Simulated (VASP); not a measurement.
# MgSe (lda) (R3m) in VASP: notebook

The runs below take MgSe (lda) through single point, with LDA.

All numbers are computed with VASP 6.6.1; they aren't measurements. Logs are shortened: lines on timing, memory, paths and dates and some standing lists are left out, and cuts for length are marked.

### 1 The cell of the first run

Symmetry: R3m, No. 160, trigonal system. The conventional cell has a = 4.193 Å, b = 4.193 Å, c = 10.109 Å, α = 90.00°, β = 90.00°, γ = 120.00°. Mg (site symmetry 3m) has 4 Se at 2.55 to 2.56 Å within 3.4 Å. Within 3.4 Å of Se (site symmetry 3m) lie 4 Mg at 2.55 to 2.56 Å.

### 2 Single point, LDA (strained cell)

The input, INCAR:

```
SYSTEM = MgSe
  ALGO = Normal
  EDIFF = 1E-6
  ENCUT = 600
  GGA_COMPAT = .False.
  ISIF = 2
  ISMEAR = 0
  LASPH = .True.
  LCHARG = .True.
  LELF = .True.
  LREAL = .False.
  LVHAR = .True.
  LWAVE = .False.
  NBANDS = 11
  NELM = 120
  PREC = Accurate
  SIGMA = 0.02
```

The input, KPOINTS:

```
k-points
0
Gamma
  6 6 6
  0 0 0
```

The input, POSCAR:

```
MgSe
1.0
   -0.0313148605      2.9338109970      2.9338109970
    2.9338109970     -0.0313148605      2.9338109970
    2.9338109970      2.9338109970     -0.0313148605
Mg Se
1 1
Direct
   -0.0010381423     -0.0010381423     -0.0010381423
    0.2510381423      0.2510381423      0.2510381423
```

Potentials or basis: VASP PAW LDA potentials, release 64 (Mg, Se).

Run with:

```sh
$ cat potpaw_LDA.64/Mg/POTCAR potpaw_LDA.64/Se/POTCAR > POTCAR
$ mpirun -np 1 vasp_std > vasp.out
```

OUTCAR:

```text
SYSTEM = MgSe
   EDIFF = 1E-6
   ENCUT = 600
   ISIF = 2
   ISMEAR = 0
   LASPH = .True.
   LREAL = .False.
   NELM = 120
   PREC = Accurate

 ion  position               nearest neighbor table
   1  0.999  0.999  0.999-   2 2.55   2 2.56   2 2.56   2 2.56
   2  0.251  0.251  0.251-   1 2.55   1 2.56   1 2.56   1 2.56

  LATTYP: Found a trigonal (rhomboedric) cell.
 ALAT       =     4.1491534742
 COS(alpha) =     0.4892983447

  Lattice vectors:

 A1 = (  -0.0313148605,   2.9338109970,   2.9338109970)
 A2 = (   2.9338109970,  -0.0313148605,   2.9338109970)
 A3 = (   2.9338109970,   2.9338109970,  -0.0313148605)

Analysis of symmetry for initial positions (statically):
=====================================================================
 Subroutine PRICEL returns:
 Original cell was already a primitive cell.

 Routine SETGRP: Setting up the symmetry group for a
 trigonal (rhombohedral) supercell.

 Subroutine GETGRP returns: Found  6 space group operations
 (whereof  6 operations were pure point group operations)
 out of a pool of 12 trial point group operations.

The static configuration has the point symmetry C_3v.

Analysis of symmetry for dynamics (positions and initial velocities):
=====================================================================
 Subroutine PRICEL returns:
 Original cell was already a primitive cell.

 Routine SETGRP: Setting up the symmetry group for a
 trigonal (rhombohedral) supercell.

 Subroutine GETGRP returns: Found  6 space group operations
 (whereof  6 operations were pure point group operations)
 out of a pool of 12 trial point group operations.

The dynamic configuration has the point symmetry C_3v.

 Subroutine INISYM returns: Found  6 space group operations
 (whereof  6 operations are pure point group operations),
 and found     1 'primitive' translations

----------------------------------------------------------------------------------------

                                     Primitive cell

  volume of cell :      51.3126

  direct lattice vectors                    reciprocal lattice vectors
    -0.031314860  2.933810997  2.933810997    -0.167722134  0.169531678  0.169531678
     2.933810997 -0.031314860  2.933810997     0.169531678 -0.167722134  0.169531678
     2.933810997  2.933810997 -0.031314860     0.169531678  0.169531678 -0.167722134

  length of vectors
     4.149153474  4.149153474  4.149153474     0.292596470  0.292596470  0.292596470

  position of ions in fractional coordinates (direct lattice)
     0.998961858  0.998961858  0.998961858
     0.251038142  0.251038142  0.251038142

[... 86 lines left out ...]
   PSTRESS=    0.0 pullay stress
   NELECT =       8.0000    total number of electrons
   NUPDOWN=      -1.0000    fix difference up-down
   EMIN   =  10.00;   EMAX   =-10.00  energy-range for DOS
   EFERMI =   0.00;   METHOD = LEGACY
   ISMEAR =     0;   SIGMA  =   0.02  broadening in eV -4-tet -1-fermi 0-gaus
   EFERMI_NEDOS =   21; number of points for ismear=-14 and -15
   IALGO  =     38    algorithm
   IMIX   =      4    mixing-type and parameters
     AMIX     =   0.40;   BMIX     =  1.00
     AMIX_MAG =   1.60;   BMIX_MAG =  1.00
  volume/ion in A,a.u.               =      25.66       173.14
  Fermi-wavevector in a.u.,A,eV,Ry     =   0.881110  1.665056 10.562944  0.776354
  Thomas-Fermi vector in A             =   2.001561
   LORBIT       =      0    0 simple, 1 ext, 2 COOP (PROOUT), +10 PAW based schemes
   GGA     = CA    functional components
   LHFCALC =     F    Hartree Fock is set to
   AEXX    =    0.0000 exact exchange contribution
   IVDW    =     0    specifies the selected vdW correction
   LEPSILON=     F    determine dielectric tensor
   LRPA    =     F    only Hartree local field effects (RPA)
 non-spin polarized calculation
 Gauss-broadening in eV      SIGMA  =   0.02
  energy-cutoff  :      600.00
  volume of cell :       51.31
 maximum number of plane-waves:      1735
 NGX is ok and might be reduce to    36
   NGX = 17   NGY = 17   NGZ = 17

 number of electron       8.0000000 magnetization

 Free energy of the ion-electron system (eV)
  ---------------------------------------------------
  ext. energy  EPLUGINS =         0.00000000
  ---------------------------------------------------
  free energy    TOTEN  =        -8.46596629 eV

  energy without entropy =       -8.46596629  energy(sigma->0) =       -8.46596629

 E-fermi :   0.9488     XC(G=0):  -8.6076

 val. band max:        0.7847661012   @ k =   0.0000   0.0000   0.0000
 cond. band min:       3.2202441794   @ k =   0.0000   0.0000   0.0000
 fundamental gap:      2.4354780782
 Fermi energy:         0.9488260981

 k-point     1 :       0.0000    0.0000    0.0000
  band No.  band energies     occupation
      1     -11.0020      2.00000
      2       0.6878      2.00000
      3       0.6878      2.00000
      4       0.7848      2.00000
      5       3.2202      0.00000
      6       7.6986      0.00000
      7       7.6986      0.00000
      8       7.9013      0.00000
      9      11.0200      0.00000
     10      11.0200      0.00000
     11      12.2566      0.00000
[... 309 lines left out ...]
 k-point    24 :      -0.3333    0.5000    0.1667
  band No.  band energies     occupation
      1     -10.2103      2.00000
      2      -2.0433      2.00000
      3      -0.9973      2.00000
      4      -0.6823      2.00000
      5       5.1373      0.00000
      6       6.7683      0.00000
      7       9.0937      0.00000
      8       9.5667      0.00000
      9      12.1134      0.00000
     10      13.6439      0.00000
     11      14.2888      0.00000

 [... further k-points ...]

------------------------ aborting loop because EDIFF is reached ----------------------------------------

  FORCE on cell =-STRESS in cart. coord.  units (eV):
  Direction    XX          YY          ZZ          XY          YZ          ZX
  --------------------------------------------------------------------------------------
  -------------------------------------------------------------------------------------
  Total       -0.2676263     -0.2676263     -0.2676263      0.0798505      0.0798505      0.0798505
  in kB       -8.3563176     -8.3563176     -8.3563176      2.4932378      2.4932378      2.4932378
  external PRESSURE =      -8.3563176 kB  Pullay stress =       0.0000000 kB

 VOLUME and BASIS-vectors are now :
 -----------------------------------------------------------------------------
  energy-cutoff  :      600.00
  volume of cell :       51.31
      direct lattice vectors                 reciprocal lattice vectors
    -0.031314860  2.933810997  2.933810997    -0.167722134  0.169531678  0.169531678
     2.933810997 -0.031314860  2.933810997     0.169531678 -0.167722134  0.169531678
     2.933810997  2.933810997 -0.031314860     0.169531678  0.169531678 -0.167722134

 POSITION                                       TOTAL-FORCE (eV/Angst)
 -----------------------------------------------------------------------------------
      5.83025      5.83025      5.83025        -0.001033     -0.001033     -0.001033
      1.46514      1.46514      1.46514         0.001033      0.001033      0.001033
 -----------------------------------------------------------------------------------
    total drift:                                0.000032      0.000032      0.000032

  FREE ENERGIE OF THE ION-ELECTRON SYSTEM (eV)
  ---------------------------------------------------
  free  energy   TOTEN  =        -8.4659662884 eV

  energy  without entropy=       -8.4659662884  energy(sigma->0) =       -8.46596629
```

stdout:

```text
POSCAR found type information on POSCAR MgSe
 POSCAR found :  2 types and       2 ions
 scaLAPACK will be used
 LDA part: xc-table for (Slater(with rela. corr.)+CA(PZ))
 , standard interpolation
 POSCAR, INCAR and KPOINTS ok, starting setup
 FFT: planning ... GRIDC
 FFT: planning ... GRID_SOFT
 FFT: planning ... GRID
 WAVECAR not read
 entering main loop
```

Wall time 22 s (1 thread of AMD EPYC 7R13 (Zen 3), shared host); peak memory 0.15 GiB.

What came out:

```yaml
Free_energy: -8.4660 eV
Pressure: -0.8 GPa
Band_gap_on_the_k_mesh: 2.44 eV, direct
```

Stress tensor (GPa, compression positive):
```
-0.84  0.25  0.25
 0.25 -0.84  0.25
 0.25  0.25 -0.84
```

Levels at points of the mesh, in eV from the valence-band top:
```csv
k point,band 2,band 3,band 4,band 5,band 6,band 7
"(0.00, 0.00, 0.00)",-0.10,-0.10,0.00,2.44,6.91,6.91
"(0.50, 0.00, 0.00)",-3.43,-0.45,-0.40,4.06,6.76,6.85
"(0.50, 0.50, 0.00)",-3.13,-1.27,-1.18,3.17,4.70,10.61
"(0.50, 0.50, 0.50)",-3.38,-0.50,-0.50,3.96,6.69,6.69
```

Caveat: the cell differs from its parent crystal (strained cell).

### 3 Single point, LDA (strained cell)

The input, INCAR:

```
PREC = Accurate
ENCUT = 600
EDIFF = 1E-6
ISMEAR = 0
SIGMA = 0.02
LREAL = False
LASPH = True
NELM = 120
ALGO = Normal
ISIF = 2
LWAVE = False
LCHARG = False
GGA = CA
NBANDS = 11
GGA_COMPAT = False
```

The input, KPOINTS:

```
regular mesh
0
Gamma
  6 6 6
```

The input, POSCAR:

```
MgSe
1.0
   -0.0337455179      2.9313803397      2.9313803397
    2.9313803397     -0.0337455179      2.9313803397
    2.9313803397      2.9313803397     -0.0337455179
Mg Se
1 1
Direct
   -0.0011026028     -0.0011026028     -0.0011026028
    0.2511026028      0.2511026028      0.2511026028
```

Potentials or basis: VASP PAW LDA potentials, release 64 (Mg, Se).

Run with:

```sh
$ cat potpaw_LDA.64/Mg/POTCAR potpaw_LDA.64/Se/POTCAR > POTCAR
$ mpirun -np 1 vasp_std > vasp.out
```

Run time: 21 s. Hardware: 1 thread of AMD EPYC 7R13 (Zen 3), shared host; peak memory 0.15 GiB.

The run converged. Its results:

- Free energy: -8.4661 eV
- Pressure: -0.8 GPa
- Largest force: 0.004 eV/Å
- Band gap on the k mesh: 2.44 eV, direct

Forces on the atoms (eV/Å):
```
Mg  -0.002 -0.002 -0.002
Se   0.002  0.002  0.002
```

Stress tensor (GPa, compression positive):
```
-0.78  0.27  0.27
 0.27 -0.78  0.27
 0.27  0.27 -0.78
```

Levels at points of the mesh, in eV from the valence-band top:
```
           k point  band 2  band 3  band 4  band 5  band 6  band 7
(0.00, 0.00, 0.00)   -0.10   -0.10    0.00    2.44    6.91    6.91
(0.50, 0.00, 0.00)   -3.44   -0.46   -0.40    4.06    6.75    6.86
(0.50, 0.50, 0.00)   -3.13   -1.28   -1.18    3.16    4.69   10.61
(0.50, 0.50, 0.50)   -3.39   -0.51   -0.51    3.96    6.68    6.68
```

Caveat: the cell differs from its parent crystal (strained cell).

### 4 Single point, LDA (strained cell)

The input, INCAR:

```
  PREC = Accurate
  ENCUT = 600
  EDIFF = 1E-6
  ISMEAR = 0
  SIGMA = 0.02
  LREAL = False
  LASPH = True
  NELM = 120
  ALGO = Normal
  ISIF = 2
  LWAVE = False
  LCHARG = False
  NBANDS = 11
  GGA_COMPAT = False
```

The input, KPOINTS:

```
Automatic mesh
0
Gamma
  6 6 6
```

The input, POSCAR:

```
MgSe
1.0
   -0.0355654636      2.9295603940      2.9295603940
    2.9295603940     -0.0355654636      2.9295603940
    2.9295603940      2.9295603940     -0.0355654636
Mg Se
1 1
Direct
   -0.0011678150     -0.0011678150     -0.0011678150
    0.2511678150      0.2511678150      0.2511678150
```

Run with:

```sh
$ cat potpaw_LDA.64/Mg/POTCAR potpaw_LDA.64/Se/POTCAR > POTCAR
$ mpirun -np 1 vasp_std > vasp.out
```

Run time: 20 s. Hardware: 1 thread of AMD EPYC 7R13 (Zen 3), shared host; peak memory 0.15 GiB.

It converged, with:

* Free energy: -8.4661 eV
* Pressure: -0.7 GPa
* Largest force: 0.004 eV/Å
* Band gap on the k mesh: 2.44 eV, direct

Forces on the atoms (eV/Å):
```
Mg  -0.002 -0.002 -0.002
Se   0.002  0.002  0.002
```

Stress tensor (GPa, compression positive):
```
-0.73  0.29  0.29
 0.29 -0.73  0.29
 0.29  0.29 -0.73
```

Levels at points of the mesh, in eV from the valence-band top:
| k point | band 1 | band 2 | band 3 | band 4 | band 5 | band 6 | band 7 | band 8 | band 9 |
| --- | --- | --- | --- | --- | --- | --- | --- | --- | --- |
| (0.00, 0.00, 0.00) | -11.80 | -0.11 | -0.11 | 0.00 | 2.44 | 6.90 | 6.90 | 7.13 | 10.23 |
| (0.50, 0.00, 0.00) | -11.21 | -3.44 | -0.46 | -0.40 | 4.06 | 6.75 | 6.86 | 8.01 | 11.41 |
| (0.50, 0.50, 0.00) | -11.01 | -3.14 | -1.29 | -1.18 | 3.16 | 4.69 | 10.61 | 11.15 | 11.22 |
| (0.50, 0.50, 0.50) | -11.18 | -3.40 | -0.52 | -0.52 | 3.95 | 6.67 | 6.67 | 7.99 | 11.47 |

Caveat: the cell differs from its parent crystal (strained cell).

(Part 1 of 2 ends here.)
